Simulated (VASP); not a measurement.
# VGe3 (Fm-3m) in VASP: relaxation of cell and atoms with PBE

Aim: the relaxation of cell and atoms of VGe3 with PBE.

All numbers are computed with VASP 6.6.1; they aren't measurements. Logs are shortened: lines on timing, memory, paths and dates and some standing lists are left out, and cuts for length are marked.

### Step 1. The cell of the first run

It takes space group Fm-3m (No. 225, cubic). The conventional cell has a = 6.144 Å, b = 6.144 Å, c = 6.144 Å, α = 90.00°, β = 90.00°, γ = 90.00°. Within 3.5 Å of V (site symmetry m-3m) lie 14 Ge at 2.66 to 3.07 Å. Within 3.5 Å of Ge (site symmetry m-3m) lie 8 Ge at 2.66 Å and 6 V at 3.07 Å. Ge (site symmetry -43m) has 4 V at 2.66 Å and 10 Ge at 2.66 to 3.07 Å within 3.5 Å.

### Step 2. Relaxation of cell and atoms, PBE, collinear spin, ferromagnetic start

INCAR

```
PREC = Accurate ; ENCUT = 500
EDIFF = 1E-7 ; ISMEAR = 0
SIGMA = 0.1 ; LREAL = False
LASPH = True ; NELM = 200
ALGO = Normal ; ISIF = 3
LWAVE = False ; LCHARG = False
ISPIN = 2 ; MAGMOM = 2.31 0 0 0
LORBIT = 11 ; LMAXMIX = 4
GGA = PE ; IBRION = 2
NSW = 90 ; EDIFFG = -0.04
GGA_COMPAT = False ; NELMIN = 4
```

KPOINTS

```
Automatic mesh
0
Gamma
  6 6 6
```

POSCAR

```
VGe3
1.0
    0.0000000000      3.0720893812      3.0720893812
    3.0720893812      0.0000000000      3.0720893812
    3.0720893812      3.0720893812      0.0000000000
V Ge
1 3
Direct
    0.0000000000      0.0000000000      0.0000000000
    0.5000000000      0.5000000000      0.5000000000
    0.2500000000      0.2500000000      0.2500000000
    0.7500000000      0.7500000000      0.7500000000
```

Potentials or basis: VASP PAW PBE potentials, release 64 (V_sv, Ge_d).

Command:

```sh
> cat potpaw_PBE.64/V_sv/POTCAR potpaw_PBE.64/Ge_d/POTCAR > POTCAR
> mpirun -np 1 vasp_std > vasp.out
```

OUTCAR:

```text
PREC = Accurate
   ENCUT = 500
   EDIFF = 1E-7
   ISMEAR = 0
   LREAL = False
   LASPH = True
   NELM = 200
   ISIF = 3
   ISPIN = 2
   LORBIT = 11
   GGA = PE
   IBRION = 2
   NSW = 90
   EDIFFG = -0.04
   NELMIN = 4

 ion  position               nearest neighbor table
   1  0.000  0.000  0.000-   3 2.66   4 2.66   4 2.66   4 2.66   4 2.66   3 2.66   3 2.66   3 2.66

   2  0.500  0.500  0.500-   3 2.66   4 2.66   3 2.66   3 2.66   3 2.66   4 2.66   4 2.66   4 2.66

   3  0.250  0.250  0.250-   1 2.66   2 2.66   1 2.66   1 2.66   1 2.66   2 2.66   2 2.66   2 2.66

   4  0.750  0.750  0.750-   1 2.66   2 2.66   2 2.66   2 2.66   2 2.66   1 2.66   1 2.66   1 2.66

  LATTYP: Found a face centered cubic cell.
 ALAT       =     6.1441787624

  Lattice vectors:

 A1 = (   0.0000000000,   3.0720893812,   3.0720893812)
 A2 = (   3.0720893812,   0.0000000000,   3.0720893812)
 A3 = (   3.0720893812,   3.0720893812,   0.0000000000)

Analysis of symmetry for initial positions (statically):
=====================================================================
 Subroutine PRICEL returns:
 Original cell was already a primitive cell.

 Routine SETGRP: Setting up the symmetry group for a
 face centered cubic supercell.

 Subroutine GETGRP returns: Found 48 space group operations
 (whereof 48 operations were pure point group operations)
 out of a pool of 48 trial point group operations.

The static configuration has the point symmetry O_h .

Analysis of symmetry for dynamics (positions and initial velocities):
=====================================================================
 Subroutine PRICEL returns:
 Original cell was already a primitive cell.

 Routine SETGRP: Setting up the symmetry group for a
 face centered cubic supercell.

 Subroutine GETGRP returns: Found 48 space group operations
 (whereof 48 operations were pure point group operations)
 out of a pool of 48 trial point group operations.

The dynamic configuration has the point symmetry O_h .

Analysis of structural, dynamic, and magnetic symmetry:
=====================================================================
 Subroutine PRICEL returns:
 Original cell was already a primitive cell.

 Routine SETGRP: Setting up the symmetry group for a
 face centered cubic supercell.

 Subroutine GETGRP returns: Found 48 space group operations
 (whereof 48 operations were pure point group operations)
 out of a pool of 48 trial point group operations.

The overall configuration has the point symmetry O_h .

 Subroutine INISYM returns: Found 48 space group operations
 (whereof 48 operations are pure point group operations),
 and found     1 'primitive' translations

----------------------------------------------------------------------------------------

                                     Primitive cell

  volume of cell :      57.9871

  direct lattice vectors                    reciprocal lattice vectors
     0.000000000  3.072089381  3.072089381    -0.162755681  0.162755681  0.162755681
     3.072089381  0.000000000  3.072089381     0.162755681 -0.162755681  0.162755681
     3.072089381  3.072089381  0.000000000     0.162755681  0.162755681 -0.162755681

  length of vectors
     4.344590468  4.344590468  4.344590468     0.281901109  0.281901109  0.281901109

  position of ions in fractional coordinates (direct lattice)
     0.000000000  0.000000000  0.000000000
     0.500000000  0.500000000  0.500000000
     0.250000000  0.250000000  0.250000000
     0.750000000  0.750000000  0.750000000

  ion indices of the primitive-cell ions
   primitive index   ion index
                 1           1
                 2           2
                 3           3
                 4           4

----------------------------------------------------------------------------------------

 KPOINTS: Automatic mesh

Automatic generation of k-mesh.
 Grid dimensions read from file:
 generate k-points for:    6    6    6

 Generating k-lattice:

  Cartesian coordinates                     Fractional coordinates (reciprocal lattice)
    -0.027125947  0.027125947  0.027125947     0.166666667  0.000000000  0.000000000
     0.027125947 -0.027125947  0.027125947     0.000000000  0.166666667  0.000000000
     0.027125947  0.027125947 -0.027125947     0.000000000  0.000000000  0.166666667

  Length of vectors
     0.046983518  0.046983518  0.046983518

  Shift w.r.t. Gamma in fractional coordinates (k-lattice)
     0.000000000  0.000000000  0.000000000

 Subroutine IBZKPT returns following result:
 ===========================================

 Found     16 irreducible k-points:

 Following reciprocal coordinates:
            Coordinates               Weight
  0.000000  0.000000  0.000000      1.000000
  0.166667  0.000000  0.000000      8.000000
  0.333333  0.000000  0.000000      8.000000
  0.500000  0.000000  0.000000      4.000000
  0.166667  0.166667  0.000000      6.000000
  0.333333  0.166667  0.000000     24.000000
[... 8 lines left out ...]
 -0.333333  0.333333  0.166667     24.000000
 -0.333333  0.500000  0.166667     12.000000
   k-points           NKPTS =     16   k-points in BZ     NKDIM =     16   number of bands    NBANDS=     34
   number of dos      NEDOS =    301   number of ions     NIONS =      4
   total plane-waves  NPLWV =  32768
   dimension x,y,z NGX =    32 NGY =   32 NGZ =   32
   dimension x,y,z NGXF=    64 NGYF=   64 NGZF=   64
   ions per type =               1   3
   NGX,Y,Z   is equivalent  to a cutoff of  12.24, 12.24, 12.24 a.u.
   NGXF,Y,Z  is equivalent  to a cutoff of  24.49, 24.49, 24.49 a.u.
 SYSTEM =  unknown system
   PREC   = accura    normal or accurate (medium, high low for compatibility)
   ISTART =      0    job   : 0-new  1-cont  2-samecut
   ICHARG =      2    charge: 1-file 2-atom 10-const
   ISPIN  =      2    spin polarized calculation?
   LNONCOLLINEAR =      F non collinear calculations
   LSORBIT =      F    spin-orbit coupling
   LASPH  =      T    aspherical Exc in radial PAW
   ENCUT  =  500.0 eV  36.75 Ry    6.06 a.u.   7.92  7.92  7.92*2*pi/ulx,y,z
   NELM   =    200;   NELMIN=  4; NELMDL= -5     # of ELM steps
   EDIFF  = 0.1E-06   stopping-criterion for ELM
   LREAL  =      F    real-space projection
   EDIFFG = -.4E-01   stopping-criterion for IOM
   NSW    =     90    number of steps for IOM
   IBRION =      2    ionic relax: 0-MD 1-quasi-New 2-CG
   NFREE  =      1    steps in history (QN), initial steepest desc. (CG)
   ISIF   =      3    stress and relaxation
   ISYM   =      2    0-nonsym 1-usesym 2-fastsym
   POTIM  = 0.5000    time-step for ionic-motion
   TEBEG  =    0.0;   TEEND  =   0.0 temperature during run
   PSTRESS=    0.0 pullay stress
   NELECT =      55.0000    total number of electrons
   NUPDOWN=      -1.0000    fix difference up-down
   EMIN   =  10.00;   EMAX   =-10.00  energy-range for DOS
   EFERMI =   0.00;   METHOD = LEGACY
   ISMEAR =     0;   SIGMA  =   0.10  broadening in eV -4-tet -1-fermi 0-gaus
   EFERMI_NEDOS =   21; number of points for ismear=-14 and -15
   IALGO  =     38    algorithm
   IMIX   =      4    mixing-type and parameters
     AMIX     =   0.40;   BMIX     =  1.00
     AMIX_MAG =   1.60;   BMIX_MAG =  1.00
  volume/ion in A,a.u.               =      14.50        97.83
  Fermi-wavevector in a.u.,A,eV,Ry     =   1.608491  3.039607 35.201568  2.587242
  Thomas-Fermi vector in A             =   2.704352
   LORBIT       =     11    0 simple, 1 ext, 2 COOP (PROOUT), +10 PAW based schemes
   GGA     = PE    functional components
   LHFCALC =     F    Hartree Fock is set to
   AEXX    =    0.0000 exact exchange contribution
   IVDW    =     0    specifies the selected vdW correction
   LEPSILON=     F    determine dielectric tensor
   LRPA    =     F    only Hartree local field effects (RPA)
 conjugate gradient relaxation of ions
 spin polarized calculation
 Gauss-broadening in eV      SIGMA  =   0.10
  energy-cutoff  :      500.00
  volume of cell :       57.99
 maximum number of plane-waves:      1488
   NGX = 15   NGY = 15   NGZ = 15

--------------------------------------- Ionic step        1  -------------------------------------------

 number of electron      54.9999966 magnetization       2.8049362

 Free energy of the ion-electron system (eV)
  ---------------------------------------------------
  ext. energy  EPLUGINS =         0.00000000
  ---------------------------------------------------
  free energy    TOTEN  =       -20.20019651 eV

  energy without entropy =      -20.18133313  energy(sigma->0) =      -20.19076482

------------------------ aborting loop because EDIFF is reached ----------------------------------------

  FORCE on cell =-STRESS in cart. coord.  units (eV):
  Direction    XX          YY          ZZ          XY          YZ          ZX
  --------------------------------------------------------------------------------------
  -------------------------------------------------------------------------------------
  Total        8.7065841      8.7065841      8.7065841     -0.0000000      0.0000000      0.0000000
  in kB      240.5619009    240.5619009    240.5619009     -0.0000000      0.0000000      0.0000000
  external PRESSURE =     240.5619009 kB  Pullay stress =       0.0000000 kB

 VOLUME and BASIS-vectors are now :
 -----------------------------------------------------------------------------
  energy-cutoff  :      500.00
  volume of cell :       57.99
      direct lattice vectors                 reciprocal lattice vectors
     0.000000000  3.072089381  3.072089381    -0.162755681  0.162755681  0.162755681
     3.072089381  0.000000000  3.072089381     0.162755681 -0.162755681  0.162755681
     3.072089381  3.072089381  0.000000000     0.162755681  0.162755681 -0.162755681
[... 90 lines left out ...]
  FREE ENERGIE OF THE ION-ELECTRON SYSTEM (eV)
  ---------------------------------------------------
  free  energy   TOTEN  =       -20.6354700782 eV

  energy  without entropy=      -20.6066508916  energy(sigma->0) =      -20.62106048

--------------------------------------- Ionic step        4  -------------------------------------------

 number of electron      54.9999961 magnetization       0.0000355

 number of electron      54.9999961 magnetization      -0.0000037

 Free energy of the ion-electron system (eV)
  ---------------------------------------------------
  ext. energy  EPLUGINS =         0.00000000
  ---------------------------------------------------
  free energy    TOTEN  =       -20.64108230 eV

  energy without entropy =      -20.61205494  energy(sigma->0) =      -20.62656862

 E-fermi :   7.7482     XC(G=0): -11.7667

 val. band max:        7.7296833168   @ k =  -0.3333   0.1667   0.0000
 cond. band min:       7.7658339110   @ k =  -0.3333   0.3333   0.1667
 fundamental gap:      0.0361505942
 Fermi energy:         7.7482094908

 spin component 1

 k-point     1 :       0.0000    0.0000    0.0000
  band No.  band energies     occupation
      1     -56.4780      1.00000
      2     -30.3410      1.00000
      3     -30.3410      1.00000
      4     -30.3410      1.00000
      5     -16.9405      1.00000
      6     -16.9405      1.00000
[... 581 lines left out ...]
     33      11.9438      0.00000
     34      13.4037      0.00000
 Fermi energy:         7.7482094908

 spin component 2

 k-point     1 :       0.0000    0.0000    0.0000
  band No.  band energies     occupation
      1     -56.4780      1.00000
      2     -30.3410      1.00000
      3     -30.3410      1.00000
      4     -30.3410      1.00000
      5     -16.9405      1.00000
      6     -16.9405      1.00000
[... 603 lines left out ...]
 POSITION                                       TOTAL-FORCE (eV/Angst)
 -----------------------------------------------------------------------------------
      3.24204      6.48408      3.24204         0.000000      0.000000      0.000000
      3.24204      3.24204      3.24204         0.000000      0.000000      0.000000
      1.62102      1.62102      1.62102         0.000000      0.000000     -0.000000
      4.86306      4.86306      4.86306        -0.000000     -0.000000     -0.000000
 -----------------------------------------------------------------------------------
    total drift:                               -0.000000     -0.000000      0.000000

  FREE ENERGIE OF THE ION-ELECTRON SYSTEM (eV)
  ---------------------------------------------------
  free  energy   TOTEN  =       -20.6410823009 eV

  energy  without entropy=      -20.6120549430  energy(sigma->0) =      -20.62656862

 reached required accuracy - stopping structural energy minimisation

 total charge

# of ion       s       p       d       tot
------------------------------------------
    1        2.233   6.099   3.038  11.370
    2        1.280   0.915  10.049  12.244
    3        1.209   1.047  10.040  12.296
    4        1.209   1.047  10.040  12.296
--------------------------------------------------
tot          5.931   9.107  33.168  48.206

 magnetization (x)

# of ion       s       p       d       tot
------------------------------------------
    1       -0.000  -0.000  -0.000  -0.000
    2        0.000   0.000  -0.000  -0.000
    3        0.000   0.000  -0.000   0.000
    4        0.000   0.000  -0.000   0.000
--------------------------------------------------
tot          0.000   0.000  -0.000  -0.000
```

Wall time 8.5 min (1 thread of Oxide Virtual Turin-like, shared host); peak memory 0.2 GiB.

What came out:

```yaml
Free_energy: -20.6411 eV
Relaxed_volume: 17.04 Å³/atom
Relaxed_cell: a = 4.585 Å, b = 4.585 Å, c = 4.585 Å, α = 60.00°, β = 60.00°, γ = 60.00°
Space_group_after_relaxing_to_0.1_Å: Fm-3m (No. 225)
Energy_gained_by_relaxing: 110.2 meV/atom
Ionic_steps: 4
Pressure_after_relaxing: -0.3 GPa
Net_moment: 0.00 μB per cell
Valence_electrons_inside_the_program's_atomic_spheres: V 11.37; Ge 12.24, 12.30 (each value once)
```

The path:
```csv
step,energy change (eV),largest force (eV/Å),pressure (GPa),volume (Å³)
1,0.0000,0.0000,24.06,57.99
2,-0.0768,0.0000,-9.87,78.24
3,-0.4353,0.0000,1.72,66.74
4,-0.4409,0.0000,-0.33,68.15
```

Final structure:
```xyz
4
Lattice="0.0000 3.2420 3.2420 3.2420 0.0000 3.2420 3.2420 3.2420 0.0000" Properties=species:S:1:pos:R:3 pbc="T T T"
V     3.2420    6.4841    3.2420
Ge    3.2420    3.2420    3.2420
Ge    1.6210    1.6210    1.6210
Ge    4.8631    4.8631    4.8631
```

Caveat: the volume moved by over 15 % at a fixed basis, so the end points are rough; the moments typed at the start vanished in this run.
